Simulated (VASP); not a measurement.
# Mg3ZrN (P4/mmm) in VASP: single point with PBE

Aim: the single point of Mg3ZrN with PBE.

Program: VASP 6.6.1. These are calculated values, not measurements. Logs are shortened: lines on timing, memory, paths and dates and some standing lists are left out, and cuts for length are marked.

**1. The cell of the first run**

It takes space group P4/mmm (No. 123, tetragonal). The conventional cell has a = 3.235 Å, b = 3.235 Å, c = 8.532 Å, α = 90.00°, β = 90.00°, γ = 90.00°. Within 2.9 Å of Mg (site symmetry 4mm) lie 1 N at 2.22 Å. Within 4.0 Å of Mg (site symmetry 4/mmm) lie 12 Mg at 3.07 to 3.23 Å. Zr (site symmetry 4/mmm) has 4 N at 2.29 Å within 3.0 Å. Within 2.9 Å of N (site symmetry 4/mmm) lie 2 Mg at 2.22 Å and 4 Zr at 2.29 Å.

**2. Single point, PBE**

INCAR

```
PREC = Accurate ; ENCUT = 600
EDIFF = 1E-6 ; ISMEAR = 0
SIGMA = 0.1 ; LREAL = F
LASPH = T ; NELM = 120
ALGO = Normal ; ISIF = 2
LWAVE = F ; LCHARG = T
GGA = PE ; LELF = T
LVHAR = T ; NBANDS = 20
GGA_COMPAT = F
```

KPOINTS

```
regular mesh
0
Gamma
  6 6 2
```

POSCAR

```
Mg3ZrN
1.0
    3.2346797535      0.0000000000      0.0000000000
    0.0000000000      3.2346797535      0.0000000000
    0.0000000000      0.0000000000      8.5315038374
Mg Zr N
3 1 1
Direct
    0.5000000000      0.5000000000      0.7396435324
    0.5000000000      0.5000000000      0.2603564676
    0.0000000000      0.0000000000      0.5000000000
    0.0000000000      0.0000000000      0.0000000000
    0.5000000000      0.5000000000      0.0000000000
```

Potentials or basis: VASP PAW PBE potentials, release 64 (Mg, Zr_sv, N).

Launch:

```bash
cat potpaw_PBE.64/Mg/POTCAR potpaw_PBE.64/Zr_sv/POTCAR potpaw_PBE.64/N/POTCAR > POTCAR
mpirun -np 1 vasp_std > vasp.out
```

OUTCAR:

```text
PREC = Accurate
   ENCUT = 600
   EDIFF = 1E-6
   ISMEAR = 0
   LREAL = F
   LASPH = T
   NELM = 120
   ISIF = 2
   GGA = PE

 ion  position               nearest neighbor table
   1  0.500  0.500  0.740-   5 2.22   3 3.07   3 3.07   3 3.07   3 3.07   4 3.19   4 3.19   4 3.19
                             4 3.19
   2  0.500  0.500  0.260-   5 2.22   3 3.07   3 3.07   3 3.07   3 3.07   4 3.19   4 3.19   4 3.19
                             4 3.19
   3  0.000  0.000  0.500-   1 3.07   2 3.07   1 3.07   2 3.07   1 3.07   2 3.07   1 3.07   2 3.07

   4  0.000  0.000  0.000-   5 2.29   5 2.29   5 2.29   5 2.29   2 3.19   2 3.19   1 3.19   2 3.19
                             1 3.19   1 3.19   2 3.19   1 3.19
   5  0.500  0.500  0.000-   1 2.22   2 2.22   4 2.29   4 2.29   4 2.29   4 2.29

  LATTYP: Found a simple tetragonal cell.
 ALAT       =     3.2346797535
 C/A-ratio  =     2.6375111255

  Lattice vectors:

 A1 = (   3.2346797535,   0.0000000000,   0.0000000000)
 A2 = (   0.0000000000,   3.2346797535,   0.0000000000)
 A3 = (   0.0000000000,   0.0000000000,   8.5315038374)

Analysis of symmetry for initial positions (statically):
=====================================================================
 Subroutine PRICEL returns:
 Original cell was already a primitive cell.

 Routine SETGRP: Setting up the symmetry group for a
 simple tetragonal supercell.

 Subroutine GETGRP returns: Found 16 space group operations
 (whereof 16 operations were pure point group operations)
 out of a pool of 16 trial point group operations.

The static configuration has the point symmetry D_4h.

Analysis of symmetry for dynamics (positions and initial velocities):
=====================================================================
 Subroutine PRICEL returns:
 Original cell was already a primitive cell.

 Routine SETGRP: Setting up the symmetry group for a
 simple tetragonal supercell.

 Subroutine GETGRP returns: Found 16 space group operations
 (whereof 16 operations were pure point group operations)
 out of a pool of 16 trial point group operations.

The dynamic configuration has the point symmetry D_4h.

 Subroutine INISYM returns: Found 16 space group operations
 (whereof 16 operations are pure point group operations),
 and found     1 'primitive' translations

----------------------------------------------------------------------------------------

                                     Primitive cell

  volume of cell :      89.2664

  direct lattice vectors                    reciprocal lattice vectors
     3.234679754  0.000000000  0.000000000     0.309149615  0.000000000  0.000000000
     0.000000000  3.234679754  0.000000000     0.000000000  0.309149615  0.000000000
     0.000000000  0.000000000  8.531503837     0.000000000  0.000000000  0.117212630

  length of vectors
     3.234679754  3.234679754  8.531503837     0.309149615  0.309149615  0.117212630

  position of ions in fractional coordinates (direct lattice)
     0.500000000  0.500000000  0.739643532
     0.500000000  0.500000000  0.260356468
     0.000000000  0.000000000  0.500000000
     0.000000000  0.000000000  0.000000000
     0.500000000  0.500000000  0.000000000

  ion indices of the primitive-cell ions
   primitive index   ion index
                 1           1
                 2           2
                 3           3
                 4           4
                 5           5

----------------------------------------------------------------------------------------

 KPOINTS: regular mesh

Automatic generation of k-mesh.
 Grid dimensions read from file:
 generate k-points for:    6    6    2

 Generating k-lattice:

  Cartesian coordinates                     Fractional coordinates (reciprocal lattice)
     0.051524936  0.000000000  0.000000000     0.166666667  0.000000000  0.000000000
     0.000000000  0.051524936  0.000000000     0.000000000  0.166666667  0.000000000
     0.000000000  0.000000000  0.058606315     0.000000000  0.000000000  0.500000000

  Length of vectors
     0.051524936  0.051524936  0.058606315

  Shift w.r.t. Gamma in fractional coordinates (k-lattice)
     0.000000000  0.000000000  0.000000000

 Subroutine IBZKPT returns following result:
 ===========================================

 Found     20 irreducible k-points:

 Following reciprocal coordinates:
            Coordinates               Weight
  0.000000  0.000000  0.000000      1.000000
  0.166667  0.000000  0.000000      4.000000
  0.333333  0.000000  0.000000      4.000000
  0.500000  0.000000  0.000000      2.000000
  0.166667  0.166667  0.000000      4.000000
  0.333333  0.166667  0.000000      8.000000
[... 12 lines left out ...]
  0.500000  0.333333  0.500000      4.000000
  0.500000  0.500000  0.500000      1.000000
   k-points           NKPTS =     20   k-points in BZ     NKDIM =     20   number of bands    NBANDS=     20
   number of dos      NEDOS =    301   number of ions     NIONS =      5
   total plane-waves  NPLWV =  54880
   dimension x,y,z NGX =    28 NGY =   28 NGZ =   70
   dimension x,y,z NGXF=    56 NGYF=   56 NGZF=  140
   ions per type =               3   1   1
   NGX,Y,Z   is equivalent  to a cutoff of  14.39, 14.39, 13.64 a.u.
   NGXF,Y,Z  is equivalent  to a cutoff of  28.78, 28.78, 27.28 a.u.
 SYSTEM =  unknown system
   PREC   = accura    normal or accurate (medium, high low for compatibility)
   ISTART =      0    job   : 0-new  1-cont  2-samecut
   ICHARG =      2    charge: 1-file 2-atom 10-const
   ISPIN  =      1    spin polarized calculation?
   LNONCOLLINEAR =      F non collinear calculations
   LSORBIT =      F    spin-orbit coupling
   LASPH  =      T    aspherical Exc in radial PAW
   ENCUT  =  600.0 eV  44.10 Ry    6.64 a.u.   6.46  6.46 17.04*2*pi/ulx,y,z
   NELM   =    120;   NELMIN=  2; NELMDL= -5     # of ELM steps
   EDIFF  = 0.1E-05   stopping-criterion for ELM
   LREAL  =      F    real-space projection
   EDIFFG = 0.1E-04   stopping-criterion for IOM
   NSW    =      0    number of steps for IOM
   IBRION =     -1    ionic relax: 0-MD 1-quasi-New 2-CG
   NFREE  =      0    steps in history (QN), initial steepest desc. (CG)
   ISIF   =      2    stress and relaxation
   ISYM   =      2    0-nonsym 1-usesym 2-fastsym
   POTIM  = 0.5000    time-step for ionic-motion
   TEBEG  =    0.0;   TEEND  =   0.0 temperature during run
   PSTRESS=    0.0 pullay stress
   NELECT =      23.0000    total number of electrons
   NUPDOWN=      -1.0000    fix difference up-down
   EMIN   =  10.00;   EMAX   =-10.00  energy-range for DOS
   EFERMI =   0.00;   METHOD = LEGACY
   ISMEAR =     0;   SIGMA  =   0.10  broadening in eV -4-tet -1-fermi 0-gaus
   EFERMI_NEDOS =   21; number of points for ismear=-14 and -15
   IALGO  =     38    algorithm
   IMIX   =      4    mixing-type and parameters
     AMIX     =   0.40;   BMIX     =  1.00
     AMIX_MAG =   1.60;   BMIX_MAG =  1.00
  volume/ion in A,a.u.               =      17.85       120.48
  Fermi-wavevector in a.u.,A,eV,Ry     =   1.041729  1.968582 14.765031  1.085199
  Thomas-Fermi vector in A             =   2.176363
   LORBIT       =      0    0 simple, 1 ext, 2 COOP (PROOUT), +10 PAW based schemes
   GGA     = PE    functional components
   LHFCALC =     F    Hartree Fock is set to
   AEXX    =    0.0000 exact exchange contribution
   IVDW    =     0    specifies the selected vdW correction
   LEPSILON=     F    determine dielectric tensor
   LRPA    =     F    only Hartree local field effects (RPA)
 non-spin polarized calculation
 Gauss-broadening in eV      SIGMA  =   0.10
  energy-cutoff  :      600.00
  volume of cell :       89.27
 maximum number of plane-waves:      3011
 NGX is ok and might be reduce to    28

 number of electron      23.0000001 magnetization

 Free energy of the ion-electron system (eV)
  ---------------------------------------------------
  ext. energy  EPLUGINS =         0.00000000
  ---------------------------------------------------
  free energy    TOTEN  =       -23.97449451 eV

  energy without entropy =      -23.96046058  energy(sigma->0) =      -23.96747754

 E-fermi :   5.4070     XC(G=0):  -9.7286

 val. band max:        5.3959620363   @ k =   0.5000   0.0000   0.0000
 cond. band min:       5.4130086209   @ k =   0.3333   0.1667   0.0000
 fundamental gap:      0.0170465846
 Fermi energy:         5.4069791188

 k-point     1 :       0.0000    0.0000    0.0000
  band No.  band energies     occupation
      1     -43.9961      2.00000
      2     -22.1222      2.00000
      3     -21.8216      2.00000
      4     -21.8216      2.00000
      5     -10.0485      2.00000
      6      -1.3913      2.00000
[... 12 lines left out ...]
     19      11.3755      0.00000
     20      11.9680      0.00000

 k-point     2 :       0.1667    0.0000    0.0000
  band No.  band energies     occupation
      1     -43.9842      2.00000
      2     -22.1064      2.00000
      3     -21.9904      2.00000
      4     -21.8009      2.00000
      5      -9.7237      2.00000
      6      -1.0070      2.00000
[... 12 lines left out ...]
     19      10.9617      0.00000
     20      11.8006      0.00000

 k-point     3 :       0.3333    0.0000    0.0000
  band No.  band energies     occupation
      1     -43.9603      2.00000
      2     -22.3105      2.00000
      3     -22.0748      2.00000
      4     -21.7592      2.00000
      5      -9.0312      2.00000
      6      -0.4734      2.00000
[... 12 lines left out ...]
     19      11.7247      0.00000
     20      12.0747      0.00000

 k-point     4 :       0.5000    0.0000    0.0000
  band No.  band energies     occupation
      1     -43.9482      2.00000
      2     -22.4628      2.00000
      3     -22.0589      2.00000
      4     -21.7382      2.00000
      5      -8.6491      2.00000
      6      -1.0416      2.00000
[... 12 lines left out ...]
     19      11.7487      0.00000
     20      13.4364      0.00000

 k-point     5 :       0.1667    0.1667    0.0000
  band No.  band energies     occupation
      1     -43.9725      2.00000
      2     -22.0913      2.00000
      3     -21.9862      2.00000
      4     -21.9394      2.00000
      5      -9.5175      2.00000
      6      -0.6409      2.00000
[... 12 lines left out ...]
     19      10.2999      0.00000
     20      10.7394      0.00000

 k-point     6 :       0.3333    0.1667    0.0000
  band No.  band energies     occupation
      1     -43.9488      2.00000
      2     -22.2727      2.00000
      3     -22.0609      2.00000
      4     -21.9058      2.00000
      5      -9.1272      2.00000
      6      -0.2823      2.00000
[... 12 lines left out ...]
     19      10.2738      0.00000
     20      11.0486      0.00000

 k-point     7 :       0.5000    0.1667    0.0000
  band No.  band energies     occupation
      1     -43.9369      2.00000
      2     -22.4187      2.00000
      3     -22.0455      2.00000
      4     -21.8791      2.00000
      5      -8.9434      2.00000
      6      -0.4311      2.00000
[... 12 lines left out ...]
     19      11.4504      0.00000
     20      11.6616      0.00000
[... 185 lines left out ...]
 k-point    16 :       0.3333    0.1667    0.5000
  band No.  band energies     occupation
      1     -43.9488      2.00000
      2     -22.2727      2.00000
      3     -22.0609      2.00000
      4     -21.9058      2.00000
      5      -9.1271      2.00000
      6      -0.4317      2.00000
[... 12 lines left out ...]
     19      10.3478      0.00000
     20      11.5528      0.00000

 k-point    17 :       0.5000    0.1667    0.5000
  band No.  band energies     occupation
      1     -43.9369      2.00000
      2     -22.4187      2.00000
      3     -22.0455      2.00000
      4     -21.8791      2.00000
      5      -8.9434      2.00000
      6      -0.4229      2.00000
[... 12 lines left out ...]
     19      10.6857      0.00000
     20      11.8899      0.00000

 k-point    18 :       0.3333    0.3333    0.5000
  band No.  band energies     occupation
      1     -43.9257      2.00000
      2     -22.2134      2.00000
      3     -22.1694      2.00000
      4     -22.0328      2.00000
      5      -9.3568      2.00000
      6       0.2217      2.00000
[... 12 lines left out ...]
     19       9.4975      0.00000
     20      10.2068      0.00000

 k-point    19 :       0.5000    0.3333    0.5000
  band No.  band energies     occupation
      1     -43.9142      2.00000
      2     -22.3282      2.00000
      3     -22.1507      2.00000
      4     -22.0187      2.00000
      5      -9.4854      2.00000
      6       0.6445      2.00000
[... 12 lines left out ...]
     19      10.3203      0.00000
     20      10.7102      0.00000

 k-point    20 :       0.5000    0.5000    0.5000
  band No.  band energies     occupation
      1     -43.9027      2.00000
      2     -22.2818      2.00000
      3     -22.2818      2.00000
      4     -22.0052      2.00000
      5      -9.7380      2.00000
      6       1.3632      2.00000
[... 12 lines left out ...]
     19       9.8097      0.00000
     20      10.2274      0.00000

------------------------ aborting loop because EDIFF is reached ----------------------------------------

  FORCE on cell =-STRESS in cart. coord.  units (eV):
  Direction    XX          YY          ZZ          XY          YZ          ZX
  --------------------------------------------------------------------------------------
  -------------------------------------------------------------------------------------
  Total       -0.2195355     -0.2195355     -0.2698765      0.0000000      0.0000000     -0.0000000
  in kB       -3.9402815     -3.9402815     -4.8438137      0.0000000      0.0000000     -0.0000000
  external PRESSURE =      -4.2414589 kB  Pullay stress =       0.0000000 kB

 VOLUME and BASIS-vectors are now :
 -----------------------------------------------------------------------------
  energy-cutoff  :      600.00
  volume of cell :       89.27
      direct lattice vectors                 reciprocal lattice vectors
     3.234679754  0.000000000  0.000000000     0.309149615  0.000000000  0.000000000
     0.000000000  3.234679754  0.000000000     0.000000000  0.309149615  0.000000000
     0.000000000  0.000000000  8.531503837     0.000000000  0.000000000  0.117212630

 POSITION                                       TOTAL-FORCE (eV/Angst)
 -----------------------------------------------------------------------------------
      1.61734      1.61734      6.31027         0.000000      0.000000      0.002696
      1.61734      1.61734      2.22123         0.000000     -0.000000     -0.002696
      0.00000      0.00000      4.26575         0.000000      0.000000      0.000000
      0.00000      0.00000      0.00000         0.000000      0.000000      0.000000
      1.61734      1.61734      0.00000         0.000000      0.000000      0.000000
 -----------------------------------------------------------------------------------
    total drift:                               -0.000000      0.000000     -0.000000

  FREE ENERGIE OF THE ION-ELECTRON SYSTEM (eV)
  ---------------------------------------------------
  free  energy   TOTEN  =       -23.9744945097 eV

  energy  without entropy=      -23.9604605789  energy(sigma->0) =      -23.96747754
```

Wall time 29 s (1 thread of Intel Xeon 8481C, shared host); peak memory 0.25 GiB.

Results:

- Free energy: -23.9745 eV
- Pressure: -0.4 GPa
- Band gap on the k mesh: zero (an odd number of electrons rules out a gap without spin polarisation)

Forces in eV/Å, atoms in the order of the input:
```
Mg   0.000  0.000  0.003
Mg   0.000  0.000 -0.003
Mg   0.000  0.000  0.000
Zr   0.000  0.000  0.000
N    0.000  0.000  0.000
```

Caveat: the k points lie up to 0.37 Å⁻¹ apart, too coarse for converged energies and pressures of a metal.
